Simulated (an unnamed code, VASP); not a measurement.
**One calculation of Co4W, two programs**

```
CELL_PARAMETERS angstrom
2.59147 0.00000 0.00000
-1.29573 2.24428 0.00000
0.00000 0.00000 20.35042
ATOMIC_POSITIONS crystal
Co 0.33333 0.66667 0.95000
Co 0.33333 0.66667 0.15000
Co 0.33333 0.66667 0.35000
Co 0.33333 0.66667 0.55000
Co 0.66667 0.33333 0.85000
Co 0.66667 0.33333 0.05000
Co 0.66667 0.33333 0.45000
Co 0.66667 0.33333 0.65000
W 0.33333 0.66667 0.75000
W 0.66667 0.33333 0.25000
```

Alike in both runs: task single point; functional PBE; k mesh 6 × 6 × 1; occupations gaussian, width 0.1 eV; collinear spin.

```csv
,VASP,unnamed code
version,VASP 6.6.1,unnamed code
potentials or method,"VASP PAW PBE potentials, release 64 (Co_sv, W_sv)","scalar-relativistic, plane waves, PAW"
plane-wave cutoff (eV),690,420
valence electrons in the cell,164,164
```

VASP gave:

| Item | Value |
| --- | --- |
| gap on the k mesh at the Fermi level (eV) | none |
| pressure (GPa) | 6.3 |
| traceless stress, the component that is largest in VASP (GPa) | 0.15 |
| rms of the force components (eV/Å) | 0.469 |
| net moment per atom (μB) | 0.00 |
| size of the moment on the site where the two differ most (μB) | 1.68 |

Question: What did the unnamed code give for the same quantities?

Answer: gap on the k mesh at the Fermi level (eV): none; pressure (GPa): 6.6; traceless stress, the component that is largest in VASP (GPa): 0.29; rms of the force components (eV/Å): 0.455; net moment per atom (μB): 0.00; size of the moment on the site where the two differ most (μB): 1.69.

Site moments also hang on the region over which each program counts them. Atom by atom the forces differ by 0.016 eV/Å (rms over components). A gap of «none» marks a metal or a gap that the smearing closes. The unnamed code's warnings: seeded moment not kept.

The k mesh is coarse, so the values compare programs but aren't converged. Neither program's run includes spin-orbit coupling.

How long it took:

- unnamed code: 21 s of wall time on 1 thread of an AMD EPYC 9R45 (Zen 5), started by `dft run input.yaml --threads 1 --pin off --max-ram 2560MiB --backend cpu --events-out ev --progress --plain --runs-dir out`.

Each time is that of a single run on a host shared with other jobs, which can slow it. A run may also have computed things that aren't shown. The unnamed code was a development build.
